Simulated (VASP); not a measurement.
The system is Al3B2Sb.

```
Al B Sb
1.0
     3.75938    0.00000    0.00000
    -1.87969    3.25572    0.00000
     0.00000    0.00000    9.11155
Al B Sb
3 2 1
Direct
  0.00000 0.00000 0.25061
  0.66667 0.33333 0.59399
  0.33333 0.66667 0.90753
  0.00000 0.00000 0.99672
  0.66667 0.33333 0.33830
  0.33333 0.66667 0.66284
```

The cell was generated, and may not be a known phase.

| Quantity | Value |
| --- | --- |
| Program | VASP 6.6.1 |
| Task | relaxation of cell and atoms |
| Functional | PBE |
| Potentials or basis | VASP PAW PBE potentials, release 64 (Al, B, Sb) |
| Cutoff | 500 eV |
| k mesh | 5 × 5 × 2 |
| Occupations | gaussian, width 0.2 eV |
| Spin | no spin polarisation |

At the start: pressure 17.2 GPa; volume 18.59 Å³/atom.

Question: How do energy, volume and symmetry change on relaxing?

Answer: Over 23 steps the energy falls by 800.6 meV/atom and the volume is 17.93 Å³/atom (-3.5 %); space group P3m1 (No. 156, to 0.1 Å) before and after.

The path:
```tsv
step	energy change (eV)	largest force (eV/Å)	pressure (GPa)	volume (Å³)
1	0.0000	6.9325	17.24	111.52
2	-2.2535	1.7826	-6.44	147.01
3	-2.3738	2.4109	-3.61	137.92
4	-2.9637	1.3633	-3.08	132.09
5	-3.1810	4.0471	-0.99	124.93
6	-3.2033	3.0038	-1.75	126.82
7	-3.5960	2.7261	-1.07	122.34
8	-4.3911	1.7426	2.89	109.44
9	-3.0764	1.1613	25.12	86.05
10	-4.4934	1.2759	6.15	103.71
11	-4.7254	0.3242	0.83	108.80
12	-4.7347	0.3136	-0.30	110.11
13	-4.7489	0.2573	-0.53	110.17
14	-4.7560	0.2706	-0.80	110.25
15	-4.7675	0.2591	-0.29	109.33
16	-4.7771	0.2490	0.85	107.43
17	-4.7866	0.1593	0.39	107.90
18	-4.7890	0.2797	-0.01	108.33
19	-4.7943	0.1536	-0.33	108.62
20	-4.7969	0.1097	-0.75	109.01
21	-4.8008	0.0957	-0.32	108.30
22	-4.8019	0.1583	0.04	107.71
23	-4.8036	0.0645	0.13	107.57
```

Final structure:
```
Al B Sb
1.0
     3.69181    0.00000    0.00000
    -1.84591    3.19720    0.00000
     0.00000    0.00000    9.11314
Al B Sb
3 2 1
Direct
  0.00000 0.00000 0.26434
  0.66667 0.33333 0.49270
  0.33333 0.66667 0.02850
  0.00000 0.00000 0.00830
  0.66667 0.33333 0.26335
  0.33333 0.66667 0.69281
```

Caveat: the k points lie up to 0.39 Å⁻¹ apart in the final cell, too coarse for converged energies and pressures of a metal; the relaxation stopped at a loose force limit of 0.08 eV/Å, so its end isn't a converged minimum.

Cost: the PBE cell relaxation behind this (6 atoms in its input) needed 5.4 min of wall time on one MPI rank of Intel Xeon (Emerald Rapids). Command: `mpirun -np 1 vasp_std > vasp.out`. The host was shared, so the time is rough.
